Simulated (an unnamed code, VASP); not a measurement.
**Two plane-wave programs on TiAl3**

File INCAR:

```
SYSTEM = TiAl3
PREC = Accurate
ENCUT = 500
EDIFF = 1E-6
ISMEAR = 0
SIGMA = 0.15
LREAL = .FALSE.
LASPH = .TRUE.
NELM = 120
ALGO = Normal
ISIF = 2
LWAVE = .FALSE.
LCHARG = .FALSE.
GGA = PS
NBANDS = 44
GGA_COMPAT = .FALSE.
```

KPOINTS

```
regular mesh
0
G
  12 12 4
  0 0 0
```

File POSCAR:

```
TiAl3
1.0
    0.0000000000     -3.9483448101      0.0000000000
    0.0000000000      0.0000000000     -3.9483448101
   17.8450344303      0.0000000000      0.0000000000
Ti Al
3 9
Direct
    0.0000000000      1.0000000000      0.1659319404
    0.0000000000      1.0000000000      0.3871892782
    0.0000000000      1.0000000000      0.6084466159
    0.5000000000      0.0000000000      0.0553032716
    0.5000000000      0.0000000000      0.2765606093
    0.5000000000      0.0000000000      0.4978179471
    0.0000000000      0.5000000000      0.0553032716
    0.0000000000      0.5000000000      0.2765606093
    0.0000000000      0.5000000000      0.4978179471
    0.5000000000      0.5000000000      0.6084466159
    0.5000000000      0.5000000000      0.1659319404
    0.5000000000      0.5000000000      0.3871892782
```

Input for the unnamed code:

```yaml
crystal:
  lattice:
    - [0.0, -3.9483448101, 0.0]
    - [0.0, 0.0, -3.9483448101]
    - [17.8450344302, 0.0, 0.0]
  atoms:
    - { symbol: Ti, position: [0.0, 1.0, 0.1659319404] }
    - { symbol: Ti, position: [0.0, 1.0, 0.3871892782] }
    - { symbol: Ti, position: [0.0, 1.0, 0.6084466159] }
    - { symbol: Al, position: [0.5, 0.0, 0.0553032716] }
    - { symbol: Al, position: [0.5, 0.0, 0.2765606093] }
    - { symbol: Al, position: [0.5, 0.0, 0.4978179471] }
    - { symbol: Al, position: [0.0, 0.5, 0.0553032716] }
    - { symbol: Al, position: [0.0, 0.5, 0.2765606093] }
    - { symbol: Al, position: [0.0, 0.5, 0.4978179471] }
    - { symbol: Al, position: [0.5, 0.5, 0.6084466159] }
    - { symbol: Al, position: [0.5, 0.5, 0.1659319404] }
    - { symbol: Al, position: [0.5, 0.5, 0.3871892782] }
basis:
  ecutwfc: 420
kpoints:
  mp_grid: { grid: [12, 12, 4] }
hamiltonian:
  xc: pbesol
scf:
  occupations: { method: gaussian, width: 0.15 }
output:
  forces: true
  stress: true
  eigenvalues: true
```

Alike in both runs: task single point; functional PBEsol; k mesh 12 × 12 × 4; occupations gaussian, width 0.15 eV; no spin polarisation.

|  | VASP | unnamed code |
| --- | --- | --- |
| version | VASP 6.6.1 | unnamed code |
| potentials or method | VASP PAW PBE potentials, release 64 (Ti_sv, Al) | scalar-relativistic, plane waves, PAW |
| plane-wave cutoff (eV) | 500 | 420 |
| valence electrons in the cell | 63 | 63 |

```tsv
	VASP	unnamed code	unnamed code less VASP
gap on the k mesh at the Fermi level (eV)	none	none	-
rms of the force components (eV/Å)	0.256	0.256	+0.0007
```

VASP's potentials were made for PBE, not for PBEsol. Atom by atom the forces differ by 0.002 eV/Å (rms over components). A gap of «none» marks a metal or a gap that the smearing closes.

How long it took:

|  | unnamed code | VASP |
| --- | --- | --- |
| wall time | 58 s | not given |
| run on | 2 threads | 1 core |
| processor | Arm Neoverse V1 | AMD EPYC 9R14 (Zen 4) |
| launch command | `dft run input.yaml --threads 2 --pin off --max-ram 5120MiB --backend cpu --events-out ev --progress --plain --runs-dir out` | `mpirun -np 1 vasp_std > vasp.out` |

Each time is that of a single run on a host shared with other jobs, which can slow it. A run may also have computed things that aren't shown. The unnamed code was a development build.
